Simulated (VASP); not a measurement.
# As (R-3m) in VASP: settings compared, part 2 of 3

VASP 6.6.1. The steps go on from the part before.

### 4 Single point, PBE0

This run uses another cell than the first one, of 20.24 Å³/atom.

Contents of POSCAR:

```
As
1.0
    1.8424025153      1.0637115881      3.4423263150
   -1.8424025153      1.0637115881      3.4423263150
    0.0000000000     -2.1274231763      3.4423263150
As
2
Direct
    0.2260000000      0.2260000000      0.2260000000
    0.7740000000      0.7740000000      0.7740000000
```

Contents of INCAR.step1:

```
SYSTEM = As
PREC = Accurate ; ENCUT = 520
EDIFF = 1E-5 ; ISMEAR = -1
SIGMA = 0.05 ; LREAL = .FALSE.
LASPH = .TRUE. ; NELM = 100
ALGO = Normal ; ISIF = 2
LWAVE = .TRUE. ; NBANDS = 12
GGA = PE
```

Contents of INCAR.step2:

```
SYSTEM = As
PREC = Accurate ; ENCUT = 520
EDIFF = 1E-7 ; ISMEAR = -1
SIGMA = 0.05 ; LREAL = .FALSE.
LASPH = .TRUE. ; NELM = 100
ALGO = Normal ; ISIF = 2
LWAVE = .FALSE. ; LCHARG = .TRUE.
GGA = PE ; LHFCALC = .TRUE.
AEXX = 0.25 ; PRECFOCK = Normal
LELF = .TRUE. ; LVHAR = .TRUE.
NBANDS = 12 ; ISTART = 1
```

Contents of KPOINTS:

```
Automatic mesh
0
G
  6 6 6
  0 0 0
```

Potentials or basis: VASP PAW PBE potentials, release 64 (As).

Command:

```bash
$ cat potpaw_PBE.64/As/POTCAR > POTCAR
$ cp INCAR.step1 INCAR
$ mpirun -np 1 vasp_std > vasp.out
$ cp INCAR.step2 INCAR
$ mpirun -np 1 vasp_std > vasp.out
```

OUTCAR:

```text
SYSTEM = As
   PREC = Accurate
   ENCUT = 520
   EDIFF = 1E-7
   ISMEAR = -1
   LREAL = .FALSE.
   LASPH = .TRUE.
   NELM = 100
   ISIF = 2
   GGA = PE
   LHFCALC = .TRUE.
   AEXX = 0.25
   PRECFOCK = Normal
   ISTART = 1

 ion  position               nearest neighbor table
   1  0.226  0.226  0.226-   2 2.46   2 2.46   2 2.46
   2  0.774  0.774  0.774-   1 2.46   1 2.46   1 2.46

  LATTYP: Found a trigonal (rhomboedric) cell.
 ALAT       =     4.0466702151
 COS(alpha) =     0.5854247172

  Lattice vectors:

 A1 = (   1.8424025153,   1.0637115881,   3.4423263150)
 A2 = (  -1.8424025153,   1.0637115881,   3.4423263150)
 A3 = (   0.0000000000,  -2.1274231763,   3.4423263150)

Analysis of symmetry for initial positions (statically):
=====================================================================
 Subroutine PRICEL returns:
 Original cell was already a primitive cell.

 Routine SETGRP: Setting up the symmetry group for a
 trigonal (rhombohedral) supercell.

 Subroutine GETGRP returns: Found 12 space group operations
 (whereof 12 operations were pure point group operations)
 out of a pool of 12 trial point group operations.

The static configuration has the point symmetry D_3d.

Analysis of symmetry for dynamics (positions and initial velocities):
=====================================================================
 Subroutine PRICEL returns:
 Original cell was already a primitive cell.

 Routine SETGRP: Setting up the symmetry group for a
 trigonal (rhombohedral) supercell.

 Subroutine GETGRP returns: Found 12 space group operations
 (whereof 12 operations were pure point group operations)
 out of a pool of 12 trial point group operations.

The dynamic configuration has the point symmetry D_3d.

 Subroutine INISYM returns: Found 12 space group operations
 (whereof 12 operations are pure point group operations),
 and found     1 'primitive' translations

[... 130 lines left out ...]
   IVDW    =     0    specifies the selected vdW correction
   LEPSILON=     F    determine dielectric tensor
   LRPA    =     F    only Hartree local field effects (RPA)
 non-spin polarized calculation
  energy-cutoff  :      520.00
  volume of cell :       40.48
 maximum number of plane-waves:      1111
  NGX = 24; NGY = 24; NGZ = 24

 number of electron       9.9999999 magnetization

 Free energy of the ion-electron system (eV)
  ---------------------------------------------------
  ext. energy  EPLUGINS =         0.00000000
  ---------------------------------------------------
  free energy    TOTEN  =       -12.28532844 eV

  energy without entropy =      -12.28340235  energy(sigma->0) =      -12.28436540

 E-fermi :   6.2795     XC(G=0):  -8.1023

 val. band max:        6.2794781805   @ k =   0.3333   0.1667   0.1667
 cond. band min:       6.9092680705   @ k =   0.5000   0.0000   0.0000
 fundamental gap:      0.6297898900
 Fermi energy:         6.2794817983

 k-point     1 :       0.0000    0.0000    0.0000
  band No.  band energies     occupation
      1     -11.8205      2.00000
      2      -0.3224      2.00000
      3       2.5432      2.00000
      4       3.1394      2.00000
      5       3.1394      2.00000
      6       8.3688      0.00000
      7       9.9405      0.00000
      8       9.9405      0.00000
      9      13.8807      0.00000
     10      13.8807      0.00000
     11      14.5695      0.00000
     12      15.9104      0.00000
[... 331 lines left out ...]
 k-point    24 :      -0.3333    0.5000    0.1667
  band No.  band energies     occupation
      1      -8.2135      2.00000
      2      -5.9813      2.00000
      3      -1.7062      2.00000
      4      -0.5566      2.00000
      5       3.0538      2.00000
      6       9.2176      0.00000
      7      10.6720      0.00000
      8      14.1322      0.00000
      9      14.2820      0.00000
     10      15.9679      0.00000
     11      19.3557      0.00000
     12      20.5963      0.00000

 [... further k-points ...]

------------------------ aborting loop because EDIFF is reached ----------------------------------------

  FORCE on cell =-STRESS in cart. coord.  units (eV):
  Direction    XX          YY          ZZ          XY          YZ          ZX
  --------------------------------------------------------------------------------------
  -------------------------------------------------------------------------------------
  Total        1.7295520      1.7295520      1.3149200      0.0000000     -0.0000000      0.0000000
  in kB       68.4593098     68.4593098     52.0473014      0.0000000     -0.0000000      0.0000000
  external PRESSURE =      62.9886404 kB  Pullay stress =       0.0000000 kB

 VOLUME and BASIS-vectors are now :
 -----------------------------------------------------------------------------
  energy-cutoff  :      520.00
  volume of cell :       40.48
      direct lattice vectors                 reciprocal lattice vectors
     1.842402515  1.063711588  3.442326315     0.271384779  0.156684075  0.096833741
    -1.842402515  1.063711588  3.442326315    -0.271384779  0.156684075  0.096833741
     0.000000000 -2.127423176  3.442326315     0.000000000 -0.313368151  0.096833741

 POSITION                                       TOTAL-FORCE (eV/Angst)
 -----------------------------------------------------------------------------------
      0.00000     -0.00000      2.33390         0.000000     -0.000000      0.466588
      0.00000     -0.00000      7.99308         0.000000      0.000000     -0.466588
 -----------------------------------------------------------------------------------
    total drift:                                0.000000     -0.000000      0.000000

  FREE ENERGIE OF THE ION-ELECTRON SYSTEM (eV)
  ---------------------------------------------------
  free  energy   TOTEN  =       -12.2853284422 eV

  energy  without entropy=      -12.2834023537  energy(sigma->0) =      -12.28436540
```

Wall time 31 min (1 thread of Intel Xeon Platinum 8559C (Emerald Rapids), shared host); peak memory 0.19 GiB.

Results:

```yaml
Free_energy: -12.2853 eV
Pressure: 6.3 GPa
Largest_force: 0.467 eV/Å
Band_gap_on_the_k_mesh: zero (bands 5 and 6 overlap by 0.51 eV)
```

Forces on the atoms (eV/Å):
```
As   0.000  0.000  0.467
As   0.000  0.000 -0.467
```

Stress tensor (GPa, compression positive):
```
6.85 0.00 0.00
0.00 6.85 0.00
0.00 0.00 5.20
```

Levels at points of the mesh, in eV from the Fermi level:
```csv
k point,band 3,band 4,band 5,band 6,band 7,band 8
"(0.00, 0.00, 0.00)",-3.74,-3.14,-3.14,2.09,3.66,3.66
"(0.50, 0.00, 0.00)",-4.16,-4.04,-0.97,-0.51,0.63,1.82
"(0.50, 0.50, 0.00)",-7.73,-5.80,-5.68,1.61,6.82,8.23
"(0.50, 0.50, 0.50)",-2.86,-2.86,-0.68,1.05,1.05,2.34
```

Caveat: the cell stands under pressure; the PAW data sets were made with another functional, which shifts forces and pressure a little.

### 5 Single point, PBE0

This run uses another cell than the first one, of 20.67 Å³/atom.

Contents of POSCAR:

```
As
1.0
    1.8553776084      1.0712027616      3.4665688483
   -1.8553776084      1.0712027616      3.4665688483
    0.0000000000     -2.1424055233      3.4665688483
As
2
Direct
    0.2260000000      0.2260000000      0.2260000000
    0.7740000000      0.7740000000      0.7740000000
```

Contents of INCAR.step1:

```
PREC = Accurate ; ENCUT = 520
EDIFF = 1E-5 ; ISMEAR = -1
SIGMA = 0.05 ; LREAL = F
LASPH = T ; NELM = 60
ALGO = Normal ; ISIF = 2
LWAVE = T ; NBANDS = 12
GGA = PE
```

Contents of INCAR.step2:

```
PREC = Accurate ; ENCUT = 520
EDIFF = 1E-6 ; ISMEAR = -1
SIGMA = 0.05 ; LREAL = F
LASPH = T ; NELM = 60
ALGO = Normal ; ISIF = 2
LWAVE = F ; LCHARG = T
GGA = PE ; LHFCALC = T
AEXX = 0.25 ; PRECFOCK = Normal
LELF = T ; LVHAR = T
NBANDS = 12 ; ISTART = 1
```

Contents of KPOINTS:

```
Automatic mesh
0
Gamma
  6 6 6
```

Potentials or basis: VASP PAW PBE potentials, release 64 (As).

Command:

```bash
$ cat potpaw_PBE.64/As/POTCAR > POTCAR
$ cp INCAR.step1 INCAR
$ mpirun -np 1 vasp_std > vasp.out
$ cp INCAR.step2 INCAR
$ mpirun -np 1 vasp_std > vasp.out
```

OUTCAR:

```text
PREC = Accurate
   ENCUT = 520
   EDIFF = 1E-6
   ISMEAR = -1
   LREAL = F
   LASPH = T
   NELM = 60
   ISIF = 2
   GGA = PE
   LHFCALC = T
   AEXX = 0.25
   PRECFOCK = Normal
   ISTART = 1

 ion  position               nearest neighbor table
   1  0.226  0.226  0.226-   2 2.47   2 2.47   2 2.47
   2  0.774  0.774  0.774-   1 2.47   1 2.47   1 2.47

  LATTYP: Found a trigonal (rhomboedric) cell.
 ALAT       =     4.0751688316
 COS(alpha) =     0.5854247172

  Lattice vectors:

 A1 = (   1.8553776084,   1.0712027616,   3.4665688483)
 A2 = (  -1.8553776084,   1.0712027616,   3.4665688483)
 A3 = (   0.0000000000,  -2.1424055233,   3.4665688483)

Analysis of symmetry for initial positions (statically):
=====================================================================
 Subroutine PRICEL returns:
 Original cell was already a primitive cell.

 Routine SETGRP: Setting up the symmetry group for a
 trigonal (rhombohedral) supercell.

 Subroutine GETGRP returns: Found 12 space group operations
 (whereof 12 operations were pure point group operations)
 out of a pool of 12 trial point group operations.

The static configuration has the point symmetry D_3d.

Analysis of symmetry for dynamics (positions and initial velocities):
=====================================================================
 Subroutine PRICEL returns:
 Original cell was already a primitive cell.

 Routine SETGRP: Setting up the symmetry group for a
 trigonal (rhombohedral) supercell.

 Subroutine GETGRP returns: Found 12 space group operations
 (whereof 12 operations were pure point group operations)
 out of a pool of 12 trial point group operations.

The dynamic configuration has the point symmetry D_3d.

 Subroutine INISYM returns: Found 12 space group operations
 (whereof 12 operations are pure point group operations),
 and found     1 'primitive' translations

----------------------------------------------------------------------------------------
[... 128 lines left out ...]
   ENCUTFOCK=  -1.0 apply spherical cutoff to Coloumb kernel
   IVDW    =     0    specifies the selected vdW correction
   LEPSILON=     F    determine dielectric tensor
   LRPA    =     F    only Hartree local field effects (RPA)
 non-spin polarized calculation
  energy-cutoff  :      520.00
  volume of cell :       41.34
 maximum number of plane-waves:      1129
  NGX = 24; NGY = 24; NGZ = 24

 number of electron       9.9999999 magnetization

 Free energy of the ion-electron system (eV)
  ---------------------------------------------------
  ext. energy  EPLUGINS =         0.00000000
  ---------------------------------------------------
  free energy    TOTEN  =       -12.31326682 eV

  energy without entropy =      -12.31133936  energy(sigma->0) =      -12.31230309

 E-fermi :   5.9630     XC(G=0):  -8.0317

 val. band max:        5.9629994881   @ k =   0.3333   0.1667   0.1667
 cond. band min:       6.7034995065   @ k =   0.5000   0.0000   0.0000
 fundamental gap:      0.7405000185
 Fermi energy:         5.9630144328

 k-point     1 :       0.0000    0.0000    0.0000
  band No.  band energies     occupation
      1     -11.8512      2.00000
      2      -0.6962      2.00000
      3       2.3765      2.00000
      4       2.9423      2.00000
      5       2.9423      2.00000
      6       8.1152      0.00000
      7       9.6579      0.00000
      8       9.6579      0.00000
      9      13.6359      0.00000
     10      13.6359      0.00000
     11      14.2879      0.00000
     12      15.6475      0.00000
[... 331 lines left out ...]
 k-point    24 :      -0.3333    0.5000    0.1667
  band No.  band energies     occupation
      1      -8.3384      2.00000
      2      -6.1507      2.00000
      3      -1.7892      2.00000
      4      -0.6561      2.00000
      5       2.8482      2.00000
      6       8.9335      0.00000
      7      10.4399      0.00000
      8      13.7501      0.00000
      9      13.9132      0.00000
     10      15.6444      0.00000
     11      18.9892      0.00000
     12      20.1800      0.00000

 [... further k-points ...]

------------------------ aborting loop because EDIFF is reached ----------------------------------------

  FORCE on cell =-STRESS in cart. coord.  units (eV):
  Direction    XX          YY          ZZ          XY          YZ          ZX
  --------------------------------------------------------------------------------------
  -------------------------------------------------------------------------------------
  Total        1.1378465      1.1378465      0.9118123     -0.0000000     -0.0000000      0.0000000
  in kB       44.1000601     44.1000601     35.3395464     -0.0000000     -0.0000000      0.0000000
  external PRESSURE =      41.1798889 kB  Pullay stress =       0.0000000 kB

 VOLUME and BASIS-vectors are now :
 -----------------------------------------------------------------------------
  energy-cutoff  :      520.00
  volume of cell :       41.34
      direct lattice vectors                 reciprocal lattice vectors
     1.855377608  1.071202762  3.466568848     0.269486922  0.155588347  0.096156559
    -1.855377608  1.071202762  3.466568848    -0.269486922  0.155588347  0.096156559
     0.000000000 -2.142405523  3.466568848     0.000000000 -0.311176693  0.096156559

 POSITION                                       TOTAL-FORCE (eV/Angst)
 -----------------------------------------------------------------------------------
      0.00000     -0.00000      2.35033         0.000000     -0.000000      0.304797
      0.00000     -0.00000      8.04937         0.000000      0.000000     -0.304797
 -----------------------------------------------------------------------------------
    total drift:                                0.000000      0.000000      0.000000

  FREE ENERGIE OF THE ION-ELECTRON SYSTEM (eV)
  ---------------------------------------------------
  free  energy   TOTEN  =       -12.3132668208 eV

  energy  without entropy=      -12.3113393585  energy(sigma->0) =      -12.31230309
```

Run time: 23 min. Hardware: 1 thread of Intel Xeon Platinum 8559C (Emerald Rapids), shared host; peak memory 0.19 GiB.

What came out:

* Free energy: -12.3133 eV
* Pressure: 4.1 GPa
* Largest force: 0.305 eV/Å
* Band gap on the k mesh: zero (bands 5 and 6 overlap by 0.44 eV)

Forces on the atoms (eV/Å):
```
As   0.000  0.000  0.305
As   0.000  0.000 -0.305
```

Levels at points of the mesh, in eV from the Fermi level:
```csv
k point,band 1,band 2,band 3,band 4,band 5,band 6,band 7,band 8,band 9,band 10
"(0.00, 0.00, 0.00)",-17.81,-6.66,-3.59,-3.02,-3.02,2.15,3.69,3.69,7.67,7.67
"(0.50, 0.00, 0.00)",-14.64,-13.24,-4.01,-3.91,-0.92,-0.44,0.74,1.91,9.99,10.11
"(0.50, 0.50, 0.00)",-14.56,-11.60,-7.54,-5.61,-5.50,1.76,6.75,8.17,8.85,11.64
"(0.50, 0.50, 0.50)",-16.32,-11.99,-2.74,-2.74,-0.68,1.14,1.14,2.31,9.01,11.47
```

Caveat: the cell stands under pressure; the PAW data sets were made with another functional, which shifts forces and pressure a little.

(Part 2 of 3 ends here.)

The gap in the log of VASP goes by the Fermi energy; the results here count the filled bands.